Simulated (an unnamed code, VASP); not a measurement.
**One calculation of PtSe2, two programs**

Contents of INCAR:

```
  ALGO = Normal
  EDIFF = 1E-6
  ENCUT = 500
  GGA = PE
  GGA_COMPAT = F
  ISIF = 2
  ISMEAR = -1
  LASPH = T
  LCHARG = F
  LREAL = F
  LWAVE = F
  NBANDS = 18
  NELM = 120
  PREC = Accurate
  SIGMA = 0.02
```

Contents of KPOINTS:

```
k-points
0
Gamma
  12 12 6
```

POSCAR

```
PtSe2
1.0
    3.7286503688      0.0000000000      0.0000000000
   -1.8643251844      3.2291059412      0.0000000000
    0.0000000000      0.0000000000      5.3299281418
Pt Se
1 2
Direct
    0.0000000000      0.0000000000      0.0000000000
    0.3333333333      0.6666666667      0.2439755936
    0.6666666667      0.3333333333      0.7560244064
```

Input for the unnamed code:

```yaml
crystal:
  lattice:
    - [3.7286503688, 0.0, 0.0]
    - [-1.8643251844, 3.2291059412, 0.0]
    - [0.0, 0.0, 5.3299281418]
  atoms:
    - { symbol: Pt, position: [0.0, 0.0, 0.0] }
    - { symbol: Se, position: [0.3333333333, 0.6666666667, 0.2439755936] }
    - { symbol: Se, position: [0.6666666667, 0.3333333333, 0.7560244064] }
kpoints:
  mp_grid: { grid: [12, 12, 6] }
  band_path:
    path:
      - [0.0, 0.0, 0.0]
      - [0.5, 0.0, 0.0]
      - [0.3333333333, 0.3333333333, 0.0]
      - [0.0, 0.0, 0.5]
      - [0.5, 0.0, 0.5]
      - [0.3333333333, 0.3333333333, 0.5]
      - [0.0, 0.25, 0.3333333333]
      - [0.0, 0.28125, 0.296875]
    npoints: 1
hamiltonian:
  xc: pbe
scf:
  occupations: { method: fermi_dirac, width: 0.02 }
  n_extra_bands: 4
output:
  forces: true
  stress: true
  eigenvalues: true
```

Change from the starting cell: uniaxial_z strain +1.0%.

Alike in both runs: task single point; functional PBE; k mesh 12 × 12 × 6; occupations fermi-dirac, width 0.02 eV; no spin polarisation.

|  | VASP | unnamed code |
| --- | --- | --- |
| version | VASP 6.6.1 | unnamed code |
| potentials or method | VASP PAW PBE potentials, release 64 (Pt, Se) | plane waves, PAW |
| plane-wave cutoff (eV) | 500 | 420 |
| valence electrons in the cell | 22 | 50 |

```tsv
	VASP	unnamed code	unnamed code less VASP
pressure (GPa)	3.5	3.5	+0.02
traceless stress, the component that is largest in VASP (GPa)	-1.08	-1.07	+0.006
rms of the force components (eV/Å)	0.078	0.077	-0.0013
```

Atom by atom the forces differ by 0.001 eV/Å (rms over components). VASP's potentials hold 22 valence electrons a cell and the unnamed code's 50, so a difference there can come from the potentials and not from the codes.

Neither program's run includes spin-orbit coupling.

How long it took:

|  | unnamed code | VASP |
| --- | --- | --- |
| wall time | 3.4 s | not given |
| run on | 2 threads | 1 core |
| processor | AMD EPYC 7R13 (Zen 3) | Intel Xeon 8259CL |
| launch command | `dft run input.yaml --threads 2 --pin off --max-ram 29491MiB --backend cpu --events-out ev --progress --plain --runs-dir out` | `mpirun -np 1 vasp_std > vasp.out` |

Each time is that of a single run on a shared host, so it is rough. A run may also have computed things that aren't shown. The unnamed code was a development build.
